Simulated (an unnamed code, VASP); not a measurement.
## Zn: VASP beside the unnamed code

The input INCAR:

```
SYSTEM = Zn
  ALGO = Normal
  EDIFF = 1E-6
  ENCUT = 520
  ISIF = 2
  ISMEAR = -1
  LASPH = .TRUE.
  LCHARG = .FALSE.
  LREAL = .FALSE.
  LWAVE = .FALSE.
  NBANDS = 19
  NELM = 60
  PREC = Accurate
  SIGMA = 0.1
```

File KPOINTS:

```
k-points
0
G
  23 23 11
  0 0 0
```

The input POSCAR:

```
Zn
1.0
    2.6699529417      0.0000000000      0.0000000000
   -1.3349764708      2.3122470744      0.0000000000
    0.0000000000      0.0000000000      4.9185286322
Zn
2
Direct
    0.3333333333      0.6666666667      0.2500000000
    0.6666666667      0.3333333333      0.7500000000
```

Input for the unnamed code:

```yaml
crystal:
  lattice:
    - [2.6699529359, 0.0, 0.0]
    - [-1.334976468, 2.3122470694, 0.0]
    - [0.0, 0.0, 4.91852865]
  atoms:
    - { symbol: Zn, position: [0.3333333333, 0.6666666667, 0.25] }
    - { symbol: Zn, position: [0.6666666667, 0.3333333333, 0.75] }
hamiltonian:
  xc: lda
  pseudopotentials:
    kind: paw
    paw:
      Zn: "pseudopotentials/Zn.paw"
basis:
  ecutwfc: 420
  fft_grid_basis: typed
kpoints:
  mp_grid: { grid: [23, 23, 11], shift: [0, 0, 0] }
magnetization:
  spin_polarized: false
scf:
  occupations: { method: fermi_dirac, width: 0.1 }
output:
  stress: true
```

Alike in both runs: task single point; functional LDA; k mesh 23 × 23 × 11; occupations fermi-dirac, width 0.1 eV; no spin polarisation.

|  | VASP | unnamed code |
| --- | --- | --- |
| version | VASP 6.6.1 | unnamed code |
| potentials or method | VASP PAW LDA potentials, release 64 (Zn), cutoff 520 eV | plane waves (420 eV) with PAW, scalar-relativistic |
| valence electrons in the cell | 24 | 24 |

```tsv
	VASP	unnamed code	unnamed code less VASP
pressure (GPa)	-8.4	-8.8	-0.44
traceless stress, the component that is largest in VASP (GPa)	2.07	2.23	+0.162
```

LDA's correlation is that of Perdew and Zunger in VASP and of Perdew and Wang (1992) in the unnamed code.
